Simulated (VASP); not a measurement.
CdO, 2 atoms in the cell. The structure is cubic, space group Fm-3m (No. 225). Conventional cell: a = 4.603 Å, b = 4.603 Å, c = 4.603 Å, α = 90.00°, β = 90.00°, γ = 90.00°. Within 3.0 Å of Cd (site symmetry m-3m) lie 6 O at 2.30 Å. Within 3.0 Å of O (site symmetry m-3m) lie 6 Cd at 2.30 Å. 

```yaml
Program: VASP 6.6.1
Task: single point
Functional: PBE
Dispersion: D3(BJ)
Potentials_or_basis: VASP PAW PBE potentials, release 64 (Cd_sv_GW, O)
Cutoff: 700 eV
k_mesh: 10 × 10 × 10
Occupations: fermi-dirac, width 0.05 eV
Spin: no spin polarisation
Dipole_correction: no
Further_INCAR_settings: ALGO = Normal; EDIFF = 1e-06; NBANDS = 20
```

Potentials or basis: VASP PAW PBE potentials, release 64 (Cd_sv_GW, O).

Command:

```bash
$ cat potpaw_PBE.64/Cd_sv_GW/POTCAR potpaw_PBE.64/O/POTCAR > POTCAR
$ mpirun -np 1 vasp_std > vasp.out
```

Hardware: 1 thread of AMD EPYC 9R45 96-Core Processor (Zen 5), with other jobs on the host.

Task: Estimate the wall time of this run.

Result: Wall time 22 s on 1 thread of AMD EPYC 9R45 96-Core Processor (Zen 5), with other jobs on the host, peak memory 0.17 GiB. Counts: scf iterations 12, k points 47.
